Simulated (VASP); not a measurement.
# Sc (P6_3/mmc) in VASP: single point with PBEsol

Aim: the single point of Sc with PBEsol.

Everything below comes from runs of VASP 6.6.1. Logs are shortened: lines on timing, memory, paths and dates and some standing lists are left out, and cuts for length are marked.

## (1) The cell of the first run

Symmetry: P6_3/mmc, No. 194, hexagonal system. The conventional cell has a = 4.145 Å, b = 4.145 Å, c = 6.840 Å, α = 90.00°, β = 90.00°, γ = 120.00°. Within 3.4 Å of Sc (site symmetry 3m) lie 4 Sc at 2.54 to 2.56 Å.

## (2) Single point, PBEsol

INCAR

```
ALGO     = Normal         # electronic algorithm
EDIFF    = 1E-6           # SCF threshold, eV
ENCUT    = 500            # plane-wave cutoff, eV
GGA      = PS             # functional
GGA_COMPAT= False        
ISIF     = 2              # what is computed and relaxed
ISMEAR   = 0              # smearing method
LASPH    = True           # aspherical terms in the spheres
LCHARG   = False          # write CHGCAR
LREAL    = False          # projectors in reciprocal space
LWAVE    = False          # write WAVECAR
NBANDS   = 30             # bands
NELM     = 120            # most SCF steps
PREC     = Accurate       # precision mode
SIGMA    = 0.1            # smearing width, eV
```

KPOINTS

```
k-points
0
Gamma
  6 6 4
```

POSCAR

```
Sc
1.0
    4.1452812869      0.0000000000      0.0000000000
   -2.0726406435      3.5899189003      0.0000000000
    0.0000000000      0.0000000000      6.8397141235
Sc
4
Direct
    0.3333333333      0.6666666667      0.4375000000
    0.6666666667      0.3333333333      0.9375000000
    0.6666666667      0.3333333333      0.5625000000
    0.3333333333      0.6666666667      0.0625000000
```

Potentials or basis: VASP PAW PBE potentials, release 64 (Sc_sv).

The run is started by

```
> cat potpaw_PBE.64/Sc_sv/POTCAR > POTCAR
> mpirun -np 1 vasp_std > vasp.out
```

OUTCAR:

```text
EDIFF = 1E-6
   ENCUT = 500
   GGA = PS
   ISIF = 2
   ISMEAR = 0
   LASPH = True
   LREAL = False
   NELM = 120
   PREC = Accurate

 ion  position               nearest neighbor table
   1  0.333  0.667  0.438-   3 2.54   3 2.54   3 2.54   4 2.56
   2  0.667  0.333  0.938-   4 2.54   4 2.54   4 2.54   3 2.56
   3  0.667  0.333  0.562-   1 2.54   1 2.54   1 2.54   2 2.56
   4  0.333  0.667  0.062-   2 2.54   2 2.54   2 2.54   1 2.56

  LATTYP: Found a hexagonal cell.
 ALAT       =     4.1452812869
 C/A-ratio  =     1.6500000000

  Lattice vectors:

 A1 = (   4.1452812869,   0.0000000000,   0.0000000000)
 A2 = (  -2.0726406435,   3.5899189003,   0.0000000000)
 A3 = (   0.0000000000,   0.0000000000,   6.8397141235)

Analysis of symmetry for initial positions (statically):
=====================================================================
 Subroutine PRICEL returns:
 Original cell was already a primitive cell.

 Routine SETGRP: Setting up the symmetry group for a
 hexagonal supercell.

 Subroutine GETGRP returns: Found 24 space group operations
 (whereof 12 operations were pure point group operations)
 out of a pool of 24 trial point group operations.

The static configuration has the point symmetry D_3d.
 The point group associated with its full space group is D_6h.

Analysis of symmetry for dynamics (positions and initial velocities):
=====================================================================
 Subroutine PRICEL returns:
 Original cell was already a primitive cell.

 Routine SETGRP: Setting up the symmetry group for a
 hexagonal supercell.

 Subroutine GETGRP returns: Found 24 space group operations
 (whereof 12 operations were pure point group operations)
 out of a pool of 24 trial point group operations.

The dynamic configuration has the point symmetry D_3d.
 The point group associated with its full space group is D_6h.

 Subroutine INISYM returns: Found 24 space group operations
 (whereof 12 operations are pure point group operations),
 and found     1 'primitive' translations

----------------------------------------------------------------------------------------

                                     Primitive cell

  volume of cell :     101.7833

[... 84 lines left out ...]
   LSORBIT =      F    spin-orbit coupling
   LASPH  =      T    aspherical Exc in radial PAW
   ENCUT  =  500.0 eV  36.75 Ry    6.06 a.u.   7.56  7.56 12.47*2*pi/ulx,y,z
   NELM   =    120;   NELMIN=  2; NELMDL= -5     # of ELM steps
   EDIFF  = 0.1E-05   stopping-criterion for ELM
   LREAL  =      F    real-space projection
   EDIFFG = 0.1E-04   stopping-criterion for IOM
   NSW    =      0    number of steps for IOM
   IBRION =     -1    ionic relax: 0-MD 1-quasi-New 2-CG
   NFREE  =      0    steps in history (QN), initial steepest desc. (CG)
   ISIF   =      2    stress and relaxation
   ISYM   =      2    0-nonsym 1-usesym 2-fastsym
   POTIM  = 0.5000    time-step for ionic-motion
   TEBEG  =    0.0;   TEEND  =   0.0 temperature during run
   PSTRESS=    0.0 pullay stress
   NELECT =      44.0000    total number of electrons
   NUPDOWN=      -1.0000    fix difference up-down
   EMIN   =  10.00;   EMAX   =-10.00  energy-range for DOS
   EFERMI =   0.00;   METHOD = LEGACY
   ISMEAR =     0;   SIGMA  =   0.10  broadening in eV -4-tet -1-fermi 0-gaus
   EFERMI_NEDOS =   21; number of points for ismear=-14 and -15
   IALGO  =     38    algorithm
   IMIX   =      4    mixing-type and parameters
     AMIX     =   0.40;   BMIX     =  1.00
     AMIX_MAG =   1.60;   BMIX_MAG =  1.00
  volume/ion in A,a.u.               =      25.45       171.72
  Fermi-wavevector in a.u.,A,eV,Ry     =   1.237847  2.339191 20.847723  1.532264
  Thomas-Fermi vector in A             =   2.372397
   LORBIT       =      0    0 simple, 1 ext, 2 COOP (PROOUT), +10 PAW based schemes
   GGA     = PS    functional components
   LHFCALC =     F    Hartree Fock is set to
   AEXX    =    0.0000 exact exchange contribution
   IVDW    =     0    specifies the selected vdW correction
   LEPSILON=     F    determine dielectric tensor
   LRPA    =     F    only Hartree local field effects (RPA)
 non-spin polarized calculation
 Gauss-broadening in eV      SIGMA  =   0.10
  energy-cutoff  :      500.00
  volume of cell :      101.78
 maximum number of plane-waves:      2604
   NGX = 15   NGY = 15   NGZ = 25

 number of electron      44.0000014 magnetization

 Free energy of the ion-electron system (eV)
  ---------------------------------------------------
  ext. energy  EPLUGINS =         0.00000000
  ---------------------------------------------------
  free energy    TOTEN  =       -18.37616757 eV

  energy without entropy =      -18.34404829  energy(sigma->0) =      -18.36010793

 E-fermi :   3.2513     XC(G=0):  -9.6489

 val. band max:        3.2240468710   @ k =   0.0000   0.0000   0.2500
 cond. band min:       3.2947041012   @ k =   0.1667   0.1667   0.2500
 fundamental gap:      0.0706572302
 Fermi energy:         3.2513463579

 k-point     1 :       0.0000    0.0000    0.0000
  band No.  band energies     occupation
      1     -46.3478      2.00000
      2     -46.2068      2.00000
      3     -45.8844      2.00000
      4     -45.7380      2.00000
      5     -25.4010      2.00000
      6     -25.4010      2.00000
[... 682 lines left out ...]
     29       4.7556      0.00000
     30       4.7556      0.00000

------------------------ aborting loop because EDIFF is reached ----------------------------------------

  FORCE on cell =-STRESS in cart. coord.  units (eV):
  Direction    XX          YY          ZZ          XY          YZ          ZX
  --------------------------------------------------------------------------------------
  -------------------------------------------------------------------------------------
  Total        1.6026440      1.6026440      0.2309725     -0.0000000      0.0000000      0.0000000
  in kB       25.2273160     25.2273160      3.6357516     -0.0000000      0.0000000      0.0000000
  external PRESSURE =      18.0301279 kB  Pullay stress =       0.0000000 kB

 VOLUME and BASIS-vectors are now :
 -----------------------------------------------------------------------------
  energy-cutoff  :      500.00
  volume of cell :      101.78
      direct lattice vectors                 reciprocal lattice vectors
     4.145281287  0.000000000  0.000000000     0.241238153  0.139278912  0.000000000
    -2.072640644  3.589918900  0.000000000     0.000000000  0.278557825  0.000000000
     0.000000000  0.000000000  6.839714124     0.000000000  0.000000000  0.146204941

 POSITION                                       TOTAL-FORCE (eV/Angst)
 -----------------------------------------------------------------------------------
     -0.00000      2.39328      2.99237         0.000000     -0.000000      0.239385
      2.07264      1.19664      6.41223        -0.000000      0.000000      0.239385
      2.07264      1.19664      3.84734        -0.000000      0.000000     -0.239385
     -0.00000      2.39328      0.42748        -0.000000     -0.000000     -0.239385
 -----------------------------------------------------------------------------------
    total drift:                               -0.000000     -0.000000     -0.000000

  FREE ENERGIE OF THE ION-ELECTRON SYSTEM (eV)
  ---------------------------------------------------
  free  energy   TOTEN  =       -18.3761675671 eV

  energy  without entropy=      -18.3440482928  energy(sigma->0) =      -18.36010793
```

It used 56 s of CPU time on 1 thread of Intel Xeon 8481C (shared host).

Results:

```
Free energy            : -18.3762 eV
Pressure               : 1.8 GPa
Largest force          : 0.239 eV/Å
Band gap on the k mesh : zero (bands 22 and 23 overlap by 0.53 eV)
```

Forces in eV/Å, atoms in the order of the input:
```
Sc   0.000  0.000  0.239
Sc   0.000  0.000  0.239
Sc   0.000  0.000 -0.239
Sc   0.000  0.000 -0.239
```

Levels at points of the mesh, in eV from the Fermi level:
| k point | band 18 | band 19 | band 20 | band 21 | band 22 | band 23 | band 24 | band 25 | band 26 | band 27 |
| --- | --- | --- | --- | --- | --- | --- | --- | --- | --- | --- |
| (0.00, 0.00, 0.00) | -1.67 | -1.43 | -0.85 | -0.85 | -0.12 | -0.12 | 0.10 | 0.33 | 0.33 | 0.69 |
| (0.50, 0.00, 0.00) | -1.75 | -1.52 | -1.52 | -0.54 | -0.40 | 0.14 | 0.27 | 0.36 | 0.65 | 0.97 |
| (0.00, 0.00, 0.50) | -3.64 | -0.34 | -0.34 | -0.34 | -0.34 | 0.24 | 0.24 | 0.24 | 0.24 | 0.41 |
| (0.50, 0.00, 0.50) | -1.55 | -1.44 | -1.44 | -0.39 | -0.39 | 0.17 | 0.17 | 0.37 | 0.37 | 0.59 |

Caveat: the PAW data sets were made with another functional, which shifts forces and pressure a little.

The gap in the log of VASP goes by the Fermi energy; the results here count the filled bands.